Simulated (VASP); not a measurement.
# CdSi (Fm-3m) in VASP: single point with PBE

Aim: the single point of CdSi with PBE.

Program: VASP 6.6.1. These are calculated values, not measurements. Logs are shortened: lines on timing, memory, paths and dates and some standing lists are left out, and cuts for length are marked.

## 1. The cell of the first run

It takes space group Fm-3m (No. 225, cubic). The conventional cell has a = 5.399 Å, b = 5.399 Å, c = 5.399 Å, α = 90.00°, β = 90.00°, γ = 90.00°. Within 3.6 Å of Cd (site symmetry m-3m) lie 6 Si at 2.70 Å. Within 3.6 Å of Si (site symmetry m-3m) lie 6 Cd at 2.70 Å.

## 2. Single point, PBE

Contents of INCAR:

```
PREC = Accurate
ENCUT = 500
EDIFF = 1E-6
ISMEAR = 0
SIGMA = 0.1
LREAL = F
LASPH = T
NELM = 120
ALGO = Normal
ISIF = 2
LWAVE = F
LCHARG = T
GGA = PE
LELF = T
LVHAR = T
NBANDS = 15
GGA_COMPAT = F
```

Contents of KPOINTS:

```
Automatic mesh
0
Gamma
  6 6 6
```

Contents of POSCAR:

```
CdSi
1.0
    0.0000000000      2.6996512899      2.6996512899
    2.6996512899      0.0000000000      2.6996512899
    2.6996512899      2.6996512899      0.0000000000
Cd Si
1 1
Direct
    0.0000000000      0.0000000000      0.0000000000
    0.5000000000      0.5000000000      0.5000000000
```

Potentials or basis: VASP PAW PBE potentials, release 64 (Cd, Si).

Run with:

```sh
$ cat potpaw_PBE.64/Cd/POTCAR potpaw_PBE.64/Si/POTCAR > POTCAR
$ mpirun -np 1 vasp_std > vasp.out
```

OUTCAR:

```text
PREC = Accurate
   ENCUT = 500
   EDIFF = 1E-6
   ISMEAR = 0
   LREAL = F
   LASPH = T
   NELM = 120
   ISIF = 2
   GGA = PE

 ion  position               nearest neighbor table
   1  0.000  0.000  0.000-   2 2.70   2 2.70   2 2.70   2 2.70   2 2.70   2 2.70
   2  0.500  0.500  0.500-   1 2.70   1 2.70   1 2.70   1 2.70   1 2.70   1 2.70

  LATTYP: Found a face centered cubic cell.
 ALAT       =     5.3993025798

  Lattice vectors:

 A1 = (   0.0000000000,   2.6996512899,   2.6996512899)
 A2 = (   2.6996512899,   0.0000000000,   2.6996512899)
 A3 = (   2.6996512899,   2.6996512899,   0.0000000000)

Analysis of symmetry for initial positions (statically):
=====================================================================
 Subroutine PRICEL returns:
 Original cell was already a primitive cell.

 Routine SETGRP: Setting up the symmetry group for a
 face centered cubic supercell.

 Subroutine GETGRP returns: Found 48 space group operations
 (whereof 48 operations were pure point group operations)
 out of a pool of 48 trial point group operations.

The static configuration has the point symmetry O_h .

Analysis of symmetry for dynamics (positions and initial velocities):
=====================================================================
 Subroutine PRICEL returns:
 Original cell was already a primitive cell.

 Routine SETGRP: Setting up the symmetry group for a
 face centered cubic supercell.

 Subroutine GETGRP returns: Found 48 space group operations
 (whereof 48 operations were pure point group operations)
 out of a pool of 48 trial point group operations.

The dynamic configuration has the point symmetry O_h .

 Subroutine INISYM returns: Found 48 space group operations
 (whereof 48 operations are pure point group operations),
 and found     1 'primitive' translations

----------------------------------------------------------------------------------------

                                     Primitive cell

  volume of cell :      39.3507

  direct lattice vectors                    reciprocal lattice vectors
     0.000000000  2.699651290  2.699651290    -0.185209105  0.185209105  0.185209105
     2.699651290  0.000000000  2.699651290     0.185209105 -0.185209105  0.185209105
     2.699651290  2.699651290  0.000000000     0.185209105  0.185209105 -0.185209105

  length of vectors
     3.817883468  3.817883468  3.817883468     0.320791580  0.320791580  0.320791580

  position of ions in fractional coordinates (direct lattice)
     0.000000000  0.000000000  0.000000000
     0.500000000  0.500000000  0.500000000

  ion indices of the primitive-cell ions
   primitive index   ion index
                 1           1
                 2           2

----------------------------------------------------------------------------------------

 KPOINTS: Automatic mesh

Automatic generation of k-mesh.
 Grid dimensions read from file:
 generate k-points for:    6    6    6

 Generating k-lattice:

  Cartesian coordinates                     Fractional coordinates (reciprocal lattice)
    -0.030868184  0.030868184  0.030868184     0.166666667  0.000000000  0.000000000
     0.030868184 -0.030868184  0.030868184     0.000000000  0.166666667  0.000000000
     0.030868184  0.030868184 -0.030868184     0.000000000  0.000000000  0.166666667

  Length of vectors
     0.053465263  0.053465263  0.053465263

  Shift w.r.t. Gamma in fractional coordinates (k-lattice)
     0.000000000  0.000000000  0.000000000

 Subroutine IBZKPT returns following result:
 ===========================================

 Found     16 irreducible k-points:

 Following reciprocal coordinates:
            Coordinates               Weight
  0.000000  0.000000  0.000000      1.000000
  0.166667  0.000000  0.000000      8.000000
  0.333333  0.000000  0.000000      8.000000
  0.500000  0.000000  0.000000      4.000000
  0.166667  0.166667  0.000000      6.000000
  0.333333  0.166667  0.000000     24.000000
[... 8 lines left out ...]
 -0.333333  0.333333  0.166667     24.000000
 -0.333333  0.500000  0.166667     12.000000
   k-points           NKPTS =     16   k-points in BZ     NKDIM =     16   number of bands    NBANDS=     15
   number of dos      NEDOS =    301   number of ions     NIONS =      2
   total plane-waves  NPLWV =  21952
   dimension x,y,z NGX =    28 NGY =   28 NGZ =   28
   dimension x,y,z NGXF=    56 NGYF=   56 NGZF=   56
   ions per type =               1   1
   NGX,Y,Z   is equivalent  to a cutoff of  12.19, 12.19, 12.19 a.u.
   NGXF,Y,Z  is equivalent  to a cutoff of  24.38, 24.38, 24.38 a.u.
 SYSTEM =  unknown system
   PREC   = accura    normal or accurate (medium, high low for compatibility)
   ISTART =      0    job   : 0-new  1-cont  2-samecut
   ICHARG =      2    charge: 1-file 2-atom 10-const
   ISPIN  =      1    spin polarized calculation?
   LNONCOLLINEAR =      F non collinear calculations
   LSORBIT =      F    spin-orbit coupling
   LASPH  =      T    aspherical Exc in radial PAW
   ENCUT  =  500.0 eV  36.75 Ry    6.06 a.u.   6.96  6.96  6.96*2*pi/ulx,y,z
   NELM   =    120;   NELMIN=  2; NELMDL= -5     # of ELM steps
   EDIFF  = 0.1E-05   stopping-criterion for ELM
   LREAL  =      F    real-space projection
   EDIFFG = 0.1E-04   stopping-criterion for IOM
   NSW    =      0    number of steps for IOM
   IBRION =     -1    ionic relax: 0-MD 1-quasi-New 2-CG
   NFREE  =      0    steps in history (QN), initial steepest desc. (CG)
   ISIF   =      2    stress and relaxation
   ISYM   =      2    0-nonsym 1-usesym 2-fastsym
   POTIM  = 0.5000    time-step for ionic-motion
   TEBEG  =    0.0;   TEEND  =   0.0 temperature during run
   PSTRESS=    0.0 pullay stress
   NELECT =      16.0000    total number of electrons
   NUPDOWN=      -1.0000    fix difference up-down
   EMIN   =  10.00;   EMAX   =-10.00  energy-range for DOS
   EFERMI =   0.00;   METHOD = LEGACY
   ISMEAR =     0;   SIGMA  =   0.10  broadening in eV -4-tet -1-fermi 0-gaus
   EFERMI_NEDOS =   21; number of points for ismear=-14 and -15
   IALGO  =     38    algorithm
   IMIX   =      4    mixing-type and parameters
     AMIX     =   0.40;   BMIX     =  1.00
     AMIX_MAG =   1.60;   BMIX_MAG =  1.00
  volume/ion in A,a.u.               =      19.68       132.78
  Fermi-wavevector in a.u.,A,eV,Ry     =   1.212822  2.291902 20.013324  1.470938
  Thomas-Fermi vector in A             =   2.348294
   LORBIT       =      0    0 simple, 1 ext, 2 COOP (PROOUT), +10 PAW based schemes
   GGA     = PE    functional components
   LHFCALC =     F    Hartree Fock is set to
   AEXX    =    0.0000 exact exchange contribution
   IVDW    =     0    specifies the selected vdW correction
   LEPSILON=     F    determine dielectric tensor
   LRPA    =     F    only Hartree local field effects (RPA)
 non-spin polarized calculation
 Gauss-broadening in eV      SIGMA  =   0.10
  energy-cutoff  :      500.00
  volume of cell :       39.35
 maximum number of plane-waves:      1018
   NGX = 13   NGY = 13   NGZ = 13

 number of electron      16.0000010 magnetization

 Free energy of the ion-electron system (eV)
  ---------------------------------------------------
  ext. energy  EPLUGINS =         0.00000000
  ---------------------------------------------------
  free energy    TOTEN  =        -4.96701881 eV

  energy without entropy =       -4.95893947  energy(sigma->0) =       -4.96297914

 E-fermi :   4.6252     XC(G=0): -10.6606

 val. band max:        4.6071604954   @ k =   0.5000   0.3333   0.1667
 cond. band min:       4.7264610683   @ k =   0.5000   0.5000   0.0000
 fundamental gap:      0.1193005729
 Fermi energy:         4.6252001691

 k-point     1 :       0.0000    0.0000    0.0000
  band No.  band energies     occupation
      1      -6.1038      2.00000
      2      -4.2642      2.00000
      3      -4.2642      2.00000
      4      -4.1978      2.00000
      5      -4.1978      2.00000
      6      -4.1978      2.00000
      7       6.3730      0.00000
      8       6.3730      0.00000
      9       6.3730      0.00000
     10       9.9889      0.00000
     11      12.5171      0.00000
     12      12.5171      0.00000
     13      12.5171      0.00000
     14      14.1939      0.00000
     15      15.4869      0.00000

 k-point     2 :       0.1667    0.0000    0.0000
  band No.  band energies     occupation
      1      -5.6937      2.00000
      2      -4.3118      2.00000
      3      -4.3118      2.00000
      4      -4.2127      2.00000
      5      -4.1446      2.00000
      6      -4.1446      2.00000
      7       4.2366      2.00000
      8       6.4831      0.00000
      9       6.4831      0.00000
     10      10.4340      0.00000
     11      12.1493      0.00000
     12      12.1493      0.00000
     13      12.3635      0.00000
     14      13.7409      0.00000
     15      13.7409      0.00000

 k-point     3 :       0.3333    0.0000    0.0000
  band No.  band energies     occupation
      1      -4.6718      2.00000
      2      -4.4174      2.00000
      3      -4.4174      2.00000
      4      -4.0932      2.00000
      5      -4.0216      2.00000
      6      -4.0216      2.00000
      7       1.1729      2.00000
      8       6.8502      0.00000
      9       6.8502      0.00000
     10       9.2712      0.00000
     11      10.1312      0.00000
     12      10.1312      0.00000
     13      13.2547      0.00000
     14      15.2495      0.00000
     15      15.2495      0.00000
[... 199 lines left out ...]
 k-point    15 :      -0.3333    0.3333    0.1667
  band No.  band energies     occupation
      1      -5.0524      2.00000
      2      -4.3591      2.00000
      3      -4.2144      2.00000
      4      -4.1523      2.00000
      5      -3.9159      2.00000
      6      -1.4135      2.00000
      7       0.2156      2.00000
      8       2.9379      2.00000
      9       3.5084      2.00000
     10       9.6188      0.00000
     11      10.2754      0.00000
     12      13.2072      0.00000
     13      13.2192      0.00000
     14      16.1704      0.00000
     15      18.2783      0.00000

 k-point    16 :      -0.3333    0.5000    0.1667
  band No.  band energies     occupation
      1      -5.2562      2.00000
      2      -4.2969      2.00000
      3      -4.2582      2.00000
      4      -4.0449      2.00000
      5      -3.8727      2.00000
      6      -0.5522      2.00000
      7       0.9591      2.00000
      8       1.7477      2.00000
      9       2.5135      2.00000
     10       8.1191      0.00000
     11      10.7995      0.00000
     12      13.2517      0.00000
     13      14.3784      0.00000
     14      18.5716      0.00000
     15      18.6651      0.00000

------------------------ aborting loop because EDIFF is reached ----------------------------------------

  FORCE on cell =-STRESS in cart. coord.  units (eV):
  Direction    XX          YY          ZZ          XY          YZ          ZX
  --------------------------------------------------------------------------------------
  -------------------------------------------------------------------------------------
  Total        1.3954556      1.3954556      1.3954556     -0.0000000      0.0000000      0.0000000
  in kB       56.8163870     56.8163870     56.8163870     -0.0000000      0.0000000      0.0000000
  external PRESSURE =      56.8163870 kB  Pullay stress =       0.0000000 kB

 VOLUME and BASIS-vectors are now :
 -----------------------------------------------------------------------------
  energy-cutoff  :      500.00
  volume of cell :       39.35
      direct lattice vectors                 reciprocal lattice vectors
     0.000000000  2.699651290  2.699651290    -0.185209105  0.185209105  0.185209105
     2.699651290  0.000000000  2.699651290     0.185209105 -0.185209105  0.185209105
     2.699651290  2.699651290  0.000000000     0.185209105  0.185209105 -0.185209105

 POSITION                                       TOTAL-FORCE (eV/Angst)
 -----------------------------------------------------------------------------------
      0.00000      0.00000      0.00000         0.000000      0.000000     -0.000000
      2.69965      2.69965      2.69965        -0.000000     -0.000000      0.000000
 -----------------------------------------------------------------------------------
    total drift:                               -0.000000      0.000000      0.000000

  FREE ENERGIE OF THE ION-ELECTRON SYSTEM (eV)
  ---------------------------------------------------
  free  energy   TOTEN  =        -4.9670188076 eV

  energy  without entropy=       -4.9589394745  energy(sigma->0) =       -4.96297914
```

Wall time 15 s (1 thread of Intel Xeon 8481C, shared host); peak memory 0.15 GiB.

Results:

```
Free energy            : -4.9670 eV
Pressure               : 5.7 GPa
Band gap on the k mesh : zero (bands 8 and 9 overlap by 4.71 eV)
```

Caveat: the cell stands under pressure.

The gap in the log of VASP goes by the Fermi energy; the results here count the filled bands.